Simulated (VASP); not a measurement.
## CuNi6S16: single point with PBEsol

Crystal: CuNi6S16.

```
CELL_PARAMETERS angstrom
-3.92910 -2.26527 6.35020
3.92918 -2.26776 6.34936
-0.00212 4.53768 6.35144
ATOMIC_POSITIONS crystal
Cu 0.99958 0.00078 0.99944
Ni 0.50009 0.50066 0.99977
Ni 0.00007 0.00043 0.49972
Ni 0.99996 0.50069 0.49948
Ni 0.50008 0.00049 0.99979
Ni 0.50015 0.00048 0.49970
Ni 0.00020 0.50041 0.99967
S 0.19622 0.19641 0.19596
S 0.69458 0.69498 0.69400
S 0.90624 0.69219 0.19954
S 0.41475 0.18774 0.70055
S 0.20020 0.90660 0.69132
S 0.70104 0.41513 0.18693
S 0.69159 0.20057 0.90590
S 0.18735 0.70139 0.41418
S 0.30561 0.30622 0.30540
S 0.80416 0.80457 0.80354
S 0.58536 0.81322 0.29892
S 0.09392 0.30900 0.79958
S 0.29925 0.58585 0.81258
S 0.80000 0.09434 0.30804
S 0.81264 0.29968 0.58508
S 0.30846 0.80062 0.09341
```

This cell differs from its parent crystal: atoms taken out.

```
Program                : VASP 6.6.1
Task                   : single point
Functional             : PBEsol
Potentials or basis    : VASP PAW PBE potentials, release 64 (Cu, Ni, S)
Cutoff                 : 600 eV
k mesh                 : 5 × 5 × 5
Occupations            : gaussian, width 0.1 eV
Spin                   : no spin polarisation
Dipole correction      : no
Further INCAR settings : ALGO = Normal; EDIFF = 1e-06; NBANDS = 100
```

```json
{"Pressure": "0.1 GPa", "Largest force": "0.148 eV/Å", "Band gap on the k mesh": "zero (an odd number of electrons rules out a gap without spin polarisation)"}
```

Forces on the atoms (eV/Å):
```
Cu  -0.012  0.000  0.012
Ni  -0.002 -0.001 -0.005
Ni   0.003 -0.003  0.003
Ni  -0.004  0.005  0.003
Ni   0.002 -0.001 -0.003
Ni   0.003  0.001  0.000
Ni   0.004  0.001  0.000
S    0.005 -0.004  0.065
S   -0.001  0.004  0.065
S    0.115  0.059 -0.015
S    0.127  0.031 -0.064
S   -0.101  0.072 -0.016
S   -0.087  0.098 -0.067
S   -0.005 -0.131 -0.016
S   -0.035 -0.126 -0.064
S   -0.002  0.000 -0.068
S    0.000  0.003 -0.074
S   -0.130 -0.033  0.064
S   -0.116 -0.052  0.016
S    0.087 -0.100  0.065
S    0.104 -0.077  0.017
S    0.035  0.125  0.068
S    0.012  0.128  0.012
```

Stress tensor (GPa, compression positive):
```
 0.25  0.03  0.00
 0.03  0.25 -0.02
 0.00 -0.02 -0.31
```

Levels at points of the mesh, in eV from the Fermi level:
| k point | band 79 | band 80 | band 81 | band 82 | band 83 | band 84 | band 85 | band 86 | band 87 | band 88 |
| --- | --- | --- | --- | --- | --- | --- | --- | --- | --- | --- |
| (0.00, 0.00, 0.00) | -1.10 | -1.07 | -0.95 | -0.75 | -0.30 | -0.30 | -0.01 | -0.01 | 0.87 | 0.87 |

Run time: 26 min on 4 MPI ranks on Intel(R) Xeon(R) 6975P-C (Granite Rapids), with other jobs on the host, peak memory 1.9 GiB a rank.

Caveat: the cell differs from its parent crystal (atoms taken out); the PAW data sets were made with another functional, which shifts forces and pressure a little; the run has no spin polarisation. Spin polarisation is off, so any magnetic state and its effect on volume and gap are missing.
